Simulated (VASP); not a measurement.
A run of VASP 6.6.1:

The input INCAR:

```
SYSTEM = In3B2H3
PREC = Accurate
ENCUT = 500
EDIFF = 1E-6
ISMEAR = 0
SIGMA = 0.15
LREAL = .FALSE.
LASPH = .TRUE.
NELM = 120
ALGO = Normal
ISIF = 2
LWAVE = .FALSE.
LCHARG = .FALSE.
GGA = PE
NBANDS = 34
GGA_COMPAT = .FALSE.
```

KPOINTS

```
Automatic mesh
0
G
  3 3 2
  0 0 0
```

POSCAR

```
In3B2H3
1.0
    4.7536049243      0.0000000000      0.0000000000
   -2.3768024621      4.1167426240      0.0000000000
    0.0000000000      0.0000000000      8.9785617063
In B H
3 2 3
Direct
    0.0000000000      0.0000000000      0.3309491685
    0.0000000000      0.0000000000      0.6690508315
    0.0000000000      0.0000000000      0.0000000000
    0.3333333333      0.6666666667      0.5000000000
    0.6666666667      0.3333333333      0.5000000000
    0.5000000000      0.0000000000      0.5000000000
    0.0000000000      0.5000000000      0.5000000000
    0.5000000000      0.5000000000      0.5000000000
```

Potentials or basis: VASP PAW PBE potentials, release 64 (In_d, B, H).

Run with:

```console
$ cat potpaw_PBE.64/In_d/POTCAR potpaw_PBE.64/B/POTCAR potpaw_PBE.64/H/POTCAR > POTCAR
$ mpirun -np 1 vasp_std > vasp.out
```

Hardware: 1 thread of Intel Xeon 8259CL, on a shared host.

Task: How long does it take, and how much memory?

Result: Run time: 97 s on 1 thread of Intel Xeon 8259CL, with other jobs on the host, peak memory 0.29 GiB. Counts: scf iterations 16, k points 6.
